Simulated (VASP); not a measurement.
# Nb2SnB2O (P4/mmm) in VASP: relaxation of cell and atoms with PBE

Aim: the relaxation of cell and atoms of Nb2SnB2O with PBE.

Program: VASP 6.6.1. These are calculated values, not measurements. Logs are shortened: lines on timing, memory, paths and dates and some standing lists are left out, and cuts for length are marked.

### Step 1. The cell of the first run

Symmetry: P4/mmm, No. 123, tetragonal system. The conventional cell has a = 4.496 Å, b = 4.496 Å, c = 4.309 Å, α = 90.00°, β = 90.00°, γ = 90.00°. Nb (site symmetry mmm) has 2 Sn at 2.25 Å and 2 O at 2.25 Å and 8 B at 3.11 Å and 4 Nb at 3.18 Å within 3.2 Å. Within 2.9 Å of Sn (site symmetry 4/mmm) lie 2 B at 2.15 Å and 4 Nb at 2.25 Å. Within 2.9 Å of B (site symmetry 4/mmm) lie 2 Sn at 2.15 Å. Within 2.9 Å of B (site symmetry 4/mmm) lie 2 O at 2.15 Å. O (site symmetry 4/mmm) has 2 B at 2.15 Å and 4 Nb at 2.25 Å within 2.9 Å.

The cell was generated, and may not be a known phase.

### Step 2. Relaxation of cell and atoms, PBE

INCAR

```
ALGO     = Normal         # electronic algorithm
EDIFF    = 1E-7           # SCF threshold, eV
EDIFFG   = -0.08          # ionic threshold
ENCUT    = 600            # plane-wave cutoff, eV
GGA      = PE             # functional
GGA_COMPAT= F            
IBRION   = 2              # ionic algorithm
ISIF     = 3              # what is computed and relaxed
ISMEAR   = 0              # smearing method
LASPH    = T              # aspherical terms in the spheres
LCHARG   = F              # write CHGCAR
LREAL    = F              # projectors in reciprocal space
LWAVE    = F              # write WAVECAR
NELM     = 120            # most SCF steps
NELMIN   = 4            
NSW      = 36             # ionic steps
PREC     = Accurate       # precision mode
SIGMA    = 0.15           # smearing width, eV
```

KPOINTS

```
k-points
0
Gamma
  3 3 3
```

POSCAR

```
Nb2SnB2O
1.0
    4.4961471600      0.0000000000      0.0000000000
    0.0000000000      4.4961471600      0.0000000000
    0.0000000000      0.0000000000      4.3092021800
Nb Sn B O
2 1 2 1
Direct
    0.0000000000      0.5000000000      0.5000000000
    0.5000000000      0.0000000000      0.5000000000
    0.5000000000      0.5000000000      0.5000000000
    0.5000000000      0.5000000000      0.0000000000
    0.0000000000      0.0000000000      0.0000000000
    0.0000000000      0.0000000000      0.5000000000
```

Potentials or basis: VASP PAW PBE potentials, release 64 (Nb_sv, Sn_d, B, O).

On the command line:

```
cat potpaw_PBE.64/Nb_sv/POTCAR potpaw_PBE.64/Sn_d/POTCAR potpaw_PBE.64/B/POTCAR potpaw_PBE.64/O/POTCAR > POTCAR
mpirun -np 1 vasp_std > vasp.out
```

OUTCAR:

```text
EDIFF = 1E-7
   EDIFFG = -0.08
   ENCUT = 600
   GGA = PE
   IBRION = 2
   ISIF = 3
   ISMEAR = 0
   LASPH = T
   LREAL = F
   NELM = 120
   NELMIN = 4
   NSW = 36
   PREC = Accurate

 ion  position               nearest neighbor table
   1  0.000  0.500  0.500-   3 2.25   6 2.25   6 2.25   3 2.25
   2  0.500  0.000  0.500-   3 2.25   6 2.25   3 2.25   6 2.25
   3  0.500  0.500  0.500-   4 2.15   4 2.15   1 2.25   2 2.25   2 2.25   1 2.25
   4  0.500  0.500  0.000-   3 2.15   3 2.15
   5  0.000  0.000  0.000-
   6  0.000  0.000  0.500-   1 2.25   2 2.25   1 2.25   2 2.25

  LATTYP: Found a simple tetragonal cell.
 ALAT       =     4.4961471600
 C/A-ratio  =     0.9584210718

  Lattice vectors:

 A1 = (   4.4961471600,   0.0000000000,   0.0000000000)
 A2 = (   0.0000000000,   4.4961471600,   0.0000000000)
 A3 = (   0.0000000000,   0.0000000000,   4.3092021800)

Analysis of symmetry for initial positions (statically):
=====================================================================
 Subroutine PRICEL returns:
 Original cell was already a primitive cell.

 Routine SETGRP: Setting up the symmetry group for a
 simple tetragonal supercell.

 Subroutine GETGRP returns: Found 16 space group operations
 (whereof 16 operations were pure point group operations)
 out of a pool of 16 trial point group operations.

The static configuration has the point symmetry D_4h.

Analysis of symmetry for dynamics (positions and initial velocities):
=====================================================================
 Subroutine PRICEL returns:
 Original cell was already a primitive cell.

 Routine SETGRP: Setting up the symmetry group for a
 simple tetragonal supercell.

 Subroutine GETGRP returns: Found 16 space group operations
 (whereof 16 operations were pure point group operations)
 out of a pool of 16 trial point group operations.

The dynamic configuration has the point symmetry D_4h.

 Subroutine INISYM returns: Found 16 space group operations
 (whereof 16 operations are pure point group operations),
 and found     1 'primitive' translations

----------------------------------------------------------------------------------------

                                     Primitive cell

  volume of cell :      87.1120

  direct lattice vectors                    reciprocal lattice vectors
     4.496147160  0.000000000  0.000000000     0.222412649  0.000000000  0.000000000
     0.000000000  4.496147160  0.000000000     0.000000000  0.222412649  0.000000000
     0.000000000  0.000000000  4.309202180     0.000000000  0.000000000  0.232061518

  length of vectors
     4.496147160  4.496147160  4.309202180     0.222412649  0.222412649  0.232061518

  position of ions in fractional coordinates (direct lattice)
     0.000000000  0.500000000  0.500000000
     0.500000000  0.000000000  0.500000000
     0.500000000  0.500000000  0.500000000
     0.500000000  0.500000000  0.000000000
     0.000000000  0.000000000  0.000000000
     0.000000000  0.000000000  0.500000000

  ion indices of the primitive-cell ions
   primitive index   ion index
                 1           1
                 2           2
                 3           3
                 4           4
                 5           5
                 6           6

----------------------------------------------------------------------------------------

 KPOINTS: k-points

Automatic generation of k-mesh.
 Grid dimensions read from file:
 generate k-points for:    3    3    3

 Generating k-lattice:

  Cartesian coordinates                     Fractional coordinates (reciprocal lattice)
     0.074137550  0.000000000  0.000000000     0.333333333  0.000000000  0.000000000
     0.000000000  0.074137550  0.000000000     0.000000000  0.333333333  0.000000000
     0.000000000  0.000000000  0.077353839     0.000000000  0.000000000  0.333333333

  Length of vectors
     0.074137550  0.074137550  0.077353839

  Shift w.r.t. Gamma in fractional coordinates (k-lattice)
     0.000000000  0.000000000  0.000000000

 Subroutine IBZKPT returns following result:
 ===========================================

 Found      6 irreducible k-points:

 Following reciprocal coordinates:
            Coordinates               Weight
  0.000000  0.000000  0.000000      1.000000
  0.333333  0.000000  0.000000      4.000000
  0.333333  0.333333  0.000000      4.000000
  0.000000  0.000000  0.333333      2.000000
  0.333333  0.000000  0.333333      8.000000
  0.333333  0.333333  0.333333      8.000000
   k-points           NKPTS =      6   k-points in BZ     NKDIM =      6   number of bands    NBANDS=     31
   number of dos      NEDOS =    301   number of ions     NIONS =      6
   total plane-waves  NPLWV =  46656
   dimension x,y,z NGX =    36 NGY =   36 NGZ =   36
   dimension x,y,z NGXF=    72 NGYF=   72 NGZF=   72
   ions per type =               2   1   2   1
   NGX,Y,Z   is equivalent  to a cutoff of  13.31, 13.31, 13.89 a.u.
   NGXF,Y,Z  is equivalent  to a cutoff of  26.62, 26.62, 27.78 a.u.
 SYSTEM =  unknown system
   PREC   = accura    normal or accurate (medium, high low for compatibility)
   ISTART =      0    job   : 0-new  1-cont  2-samecut
   ICHARG =      2    charge: 1-file 2-atom 10-const
   ISPIN  =      1    spin polarized calculation?
   LNONCOLLINEAR =      F non collinear calculations
   LSORBIT =      F    spin-orbit coupling
   LASPH  =      T    aspherical Exc in radial PAW
   ENCUT  =  600.0 eV  44.10 Ry    6.64 a.u.   8.98  8.98  8.61*2*pi/ulx,y,z
   NELM   =    120;   NELMIN=  4; NELMDL= -5     # of ELM steps
   EDIFF  = 0.1E-06   stopping-criterion for ELM
   LREAL  =      F    real-space projection
   EDIFFG = -.8E-01   stopping-criterion for IOM
   NSW    =     36    number of steps for IOM
   IBRION =      2    ionic relax: 0-MD 1-quasi-New 2-CG
   NFREE  =      1    steps in history (QN), initial steepest desc. (CG)
   ISIF   =      3    stress and relaxation
   ISYM   =      2    0-nonsym 1-usesym 2-fastsym
   POTIM  = 0.5000    time-step for ionic-motion
   TEBEG  =    0.0;   TEEND  =   0.0 temperature during run
   PSTRESS=    0.0 pullay stress
   NELECT =      52.0000    total number of electrons
   NUPDOWN=      -1.0000    fix difference up-down
   EMIN   =  10.00;   EMAX   =-10.00  energy-range for DOS
   EFERMI =   0.00;   METHOD = LEGACY
   ISMEAR =     0;   SIGMA  =   0.15  broadening in eV -4-tet -1-fermi 0-gaus
   EFERMI_NEDOS =   21; number of points for ismear=-14 and -15
   IALGO  =     38    algorithm
   IMIX   =      4    mixing-type and parameters
     AMIX     =   0.40;   BMIX     =  1.00
     AMIX_MAG =   1.60;   BMIX_MAG =  1.00
  volume/ion in A,a.u.               =      14.52        97.98
  Fermi-wavevector in a.u.,A,eV,Ry     =   1.378426  2.604847 25.851844  1.900057
  Thomas-Fermi vector in A             =   2.503488
   LORBIT       =      0    0 simple, 1 ext, 2 COOP (PROOUT), +10 PAW based schemes
   GGA     = PE    functional components
   LHFCALC =     F    Hartree Fock is set to
   AEXX    =    0.0000 exact exchange contribution
   IVDW    =     0    specifies the selected vdW correction
   LEPSILON=     F    determine dielectric tensor
   LRPA    =     F    only Hartree local field effects (RPA)
 conjugate gradient relaxation of ions
 non-spin polarized calculation
 Gauss-broadening in eV      SIGMA  =   0.15
  energy-cutoff  :      600.00
  volume of cell :       87.11
 maximum number of plane-waves:      2921
 NGX is ok and might be reduce to    36

--------------------------------------- Ionic step        1  -------------------------------------------

 number of electron      52.0000007 magnetization

 Free energy of the ion-electron system (eV)
  ---------------------------------------------------
  ext. energy  EPLUGINS =         0.00000000
  ---------------------------------------------------
  free energy    TOTEN  =       -27.88086589 eV

  energy without entropy =      -27.78033248  energy(sigma->0) =      -27.83059919

------------------------ aborting loop because EDIFF is reached ----------------------------------------

  FORCE on cell =-STRESS in cart. coord.  units (eV):
  Direction    XX          YY          ZZ          XY          YZ          ZX
  --------------------------------------------------------------------------------------
  -------------------------------------------------------------------------------------
  Total       36.5706542     36.5706542     -1.2134972      0.0000000      0.0000000      0.0000000
  in kB      672.6132312    672.6132312    -22.3188318      0.0000000      0.0000000      0.0000000
  external PRESSURE =     440.9692102 kB  Pullay stress =       0.0000000 kB
[... 25 lines left out ...]
  energy  without entropy=      -27.7803324814  energy(sigma->0) =      -27.83059919

--------------------------------------- Ionic step        2  -------------------------------------------

 number of electron      52.0000007 magnetization

 E-fermi :   3.8643     XC(G=0):  -9.2011

 val. band max:        3.8626394889   @ k =   0.0000   0.0000   0.0000
 cond. band min:       3.9147460780   @ k =   0.3333   0.0000   0.0000
 fundamental gap:      0.0521065891
 Fermi energy:         3.8643214605

 k-point     1 :       0.0000    0.0000    0.0000
  band No.  band energies     occupation
      1     -52.2348      2.00000
      2     -52.2334      2.00000
      3     -28.3709      2.00000
      4     -28.3709      2.00000
      5     -28.1651      2.00000
      6     -28.1624      2.00000
[... 390 lines left out ...]
  energy  without entropy=      -31.9900917412  energy(sigma->0) =      -32.03342068

--------------------------------------- Ionic step        7  -------------------------------------------

 number of electron      52.0000023 magnetization

 Free energy of the ion-electron system (eV)
  ---------------------------------------------------
  ext. energy  EPLUGINS =         0.00000000
  ---------------------------------------------------
  free energy    TOTEN  =       -32.11381123 eV

  energy without entropy =      -32.02807802  energy(sigma->0) =      -32.07094462

 E-fermi :   6.9307     XC(G=0): -10.6078

 val. band max:        6.8233785527   @ k =   0.3333   0.0000   0.3333
 cond. band min:       6.9604209433   @ k =   0.3333   0.3333   0.3333
 fundamental gap:      0.1370423907
 Fermi energy:         6.9306953318

 k-point     1 :       0.0000    0.0000    0.0000
  band No.  band energies     occupation
      1     -48.9954      2.00000
      2     -48.9842      2.00000
      3     -25.1724      2.00000
      4     -25.1724      2.00000
      5     -25.0314      2.00000
      6     -25.0314      2.00000
[... 226 lines left out ...]
  FREE ENERGIE OF THE ION-ELECTRON SYSTEM (eV)
  ---------------------------------------------------
  free  energy   TOTEN  =       -32.1138112263 eV

  energy  without entropy=      -32.0280780195  energy(sigma->0) =      -32.07094462

 reached required accuracy - stopping structural energy minimisation
```

It took 3.9 min on 1 thread of Intel Xeon 8481C, shared host; peak memory 0.23 GiB.

Results:

- Free energy: -32.1138 eV
- Relaxed volume: 17.51 Å³/atom
- Relaxed cell: a = 5.117 Å, b = 5.117 Å, c = 4.012 Å, α = 90.00°, β = 90.00°, γ = 90.00°
- Space group after relaxing (to 0.1 Å): P4/mmm (No. 123)
- Energy gained by relaxing: 705.5 meV/atom
- Ionic steps: 7
- Pressure after relaxing: -0.1 GPa
- Band gap on the k mesh: zero (bands 26 and 27 overlap by 0.70 eV)

Step by step:
```
step  energy change (eV)  largest force (eV/Å)  pressure (GPa)  volume (Å³)
   1              0.0000                0.0000           44.10        87.11
   2             -1.5251                0.0000          -15.33       144.45
   3             -4.0088                0.0000           -3.94       112.74
   4             -4.0143                0.0000           -3.28       111.94
   5             -4.0153                0.0000           -2.84       111.41
   6             -4.1959                0.0000           -1.38       107.35
   7             -4.2329                0.0000           -0.13       105.04
```

Final structure:
```
Nb Sn B O
1.0
     5.11655    0.00000    0.00000
     0.00000    5.11655    0.00000
     0.00000    0.00000    4.01230
Nb Sn B O
2 1 2 1
Direct
  0.00000 0.50000 0.50000
  0.50000 0.00000 0.50000
  0.50000 0.50000 0.50000
  0.50000 0.50000 0.00000
  0.00000 0.00000 0.00000
  0.00000 0.00000 0.50000
```

Caveat: the k points lie up to 0.52 Å⁻¹ apart in the final cell, too coarse for converged energies and pressures of a metal; the volume moved by over 15 % at a fixed basis, so the end points are rough; spin-orbit coupling is left out, which moves the levels of the heavy elements.

The gap in the log of VASP goes by the Fermi energy; the results here count the filled bands.